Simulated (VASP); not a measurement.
Wanted: the native input for a VASP 6.6.1 run.

```
Task                   : single point
Functional             : PBEsol
Potentials or basis    : VASP PAW PBE potentials, release 64 (Cs_sv, La, O)
Cutoff                 : 520 eV
k mesh                 : 1 × 1 × 1
Occupations            : fermi-dirac, width 0.05 eV
Spin                   : no spin polarisation
Dipole correction      : no
Further INCAR settings : LREAL = Auto; ALGO = Normal; EDIFF = 1e-06; NBANDS = 132
```

The structure of Cs3LaO3 lies in POSCAR:

```
Cs3LaO3
1.0
    8.8126060000      0.0000000000      0.0000000000
    0.0000000000      7.9845630000      0.0000000000
   -1.0251270000      0.0000000000     12.6867880000
Cs La O
12 4 12
Direct
    0.6730905881      0.9023537043      0.5744480005
    0.0532931024      0.1111645058      0.7041577427
    0.6606778514      0.4052444699      0.7181486756
    0.4069282150      0.7137021776      0.8163847303
    0.9808954819      0.6612509664      0.8772039069
    0.3077134286      0.2980501250      0.8968227419
    0.7225502756      0.6025877684      0.0537015358
    0.0841912912      0.3630255031      0.1748511916
    0.6271797238      0.2205380557      0.1794780523
    0.4178226029      0.7245982028      0.2240756289
    0.9554199238      0.8690268960      0.3125850294
    0.2421722800      0.1456685857      0.4427440578
    0.1335700903      0.5841271463      0.6006090746
    0.7653955289      0.0885583845      0.9368880445
    0.1348099667      0.9170570763      0.0765047859
    0.8525401695      0.3995710222      0.4069745628
    0.2607059124      0.8282231601      0.6165075037
    0.8294504303      0.5903516573      0.5698999621
    0.1898393003      0.4732882689      0.7552029718
    0.6785528328      0.9565207263      0.7936760668
    0.0890117861      0.0415301376      0.9279102008
    0.7304360184      0.3533443220      0.9301723967
    0.2435436255      0.6840950469      0.0375114647
    0.8771227223      0.9574099422      0.0951462261
    0.2787206625      0.0038824918      0.2253919589
    0.8321748170      0.4576330602      0.2451684382
    0.1459942586      0.4319710421      0.4459836485
    0.7354597693      0.1714057488      0.3862128066
```

The input as run:

INCAR

```
PREC = Accurate
ENCUT = 520
EDIFF = 1E-6
ISMEAR = -1
SIGMA = 0.05
LREAL = Auto
LASPH = True
NELM = 100
ALGO = Normal
ISIF = 2
LWAVE = False
LCHARG = False
GGA = PS
NBANDS = 132
```

KPOINTS

```
regular mesh
0
Gamma
  1 1 1
```

Potentials or basis: VASP PAW PBE potentials, release 64 (Cs_sv, La, O).

Launch:

```bash
$ cat potpaw_PBE.64/Cs_sv/POTCAR potpaw_PBE.64/La/POTCAR potpaw_PBE.64/O/POTCAR > POTCAR
$ mpirun -np 1 vasp_gam > vasp.out
```

Results of the run:

```json
{"Pressure": "0.3 GPa", "Largest force": "2.068 eV/Å"}
```

Caveat: the k points lie up to 0.79 Å⁻¹ apart; the PAW data sets were made with another functional, which shifts forces and pressure a little.

It took 4.2 min on 1 thread of AMD EPYC 7R13 Processor (Zen 3), on a shared host, peak memory 0.75 GiB.
